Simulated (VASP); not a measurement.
Crystal: Ti.

```xyz
1
Lattice="-1.6030 1.6030 1.6030 1.6030 -1.6030 1.6030 1.6030 1.6030 -1.6030" Properties=species:S:1:pos:R:3 pbc="T T T"
Ti    0.0000    0.0000    0.0000
```

This isn't the form of Ti at room conditions, which is hcp.

Base run:

```yaml
Program: VASP 6.6.1
Functional: PBE
Potentials_or_basis: VASP PAW PBE potentials, release 64 (Ti_sv)
Cutoff: 520 eV
k_mesh: 22 × 22 × 22
Occupations: gaussian, width 0.15 eV
Spin: collinear spin
Starting_moments: "[0.9] μB"
Fixed_moment: 0.9 μB
```

Its results: pressure 7.2 GPa; site moments Ti +0.64 μB.

Task: The run is repeated on the same cell with these changes: fixed moment from 0.9 μB to 0.3 μB; moments at the start from [0.9] to [0.3]. What comes out?

Result: Pressure 5.3 GPa; site moments Ti +0.21 μB.

Caveats: the cell stands under pressure; the total moment is fixed, so each spin has its own Fermi level and the state may be an excited one.

Time and hardware: of two timed runs behind this (PBE single point), the shorter needed 64 s of wall time and the longer 72 s, on one MPI rank of Intel Xeon 6975P-C (Granite Rapids). Launch command: `mpirun -np 1 vasp_std > vasp.out`. The hosts were shared with other jobs.
